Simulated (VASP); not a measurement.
A run of VASP 6.6.1:

Contents of INCAR:

```
PREC = Accurate ; ENCUT = 600
EDIFF = 1E-7 ; ISMEAR = -1
SIGMA = 0.05 ; LREAL = False
LASPH = True ; NELM = 120
ALGO = Normal ; ISIF = 3
LWAVE = False ; LCHARG = False
GGA = PE ; IBRION = 2
NSW = 60 ; EDIFFG = -0.01
GGA_COMPAT = False ; NELMIN = 4
```

File KPOINTS:

```
regular mesh
0
Gamma
  16 16 16
```

POSCAR

```
WC
1.0
    0.0000000000      2.1899573934      2.1899573934
    2.1899573934      0.0000000000      2.1899573934
    2.1899573934      2.1899573934      0.0000000000
W C
1 1
Direct
    0.0000000000      0.0000000000      0.0000000000
    0.5000000000      0.5000000000      0.5000000000
```

Potentials or basis: VASP PAW PBE potentials, release 64 (W_sv, C).

Launch:

```bash
$ cat potpaw_PBE.64/W_sv/POTCAR potpaw_PBE.64/C/POTCAR > POTCAR
$ mpirun -np 1 vasp_std > vasp.out
```

Hardware: 1 thread of Intel Xeon 8481C, with other jobs on the host.

Problem. Estimate the wall time of this run.

Solution. It took 3.6 min on 1 thread of Intel Xeon 8481C (shared host), peak memory 0.21 GiB. Counts: scf iterations 29, k points 145, ion steps 3.
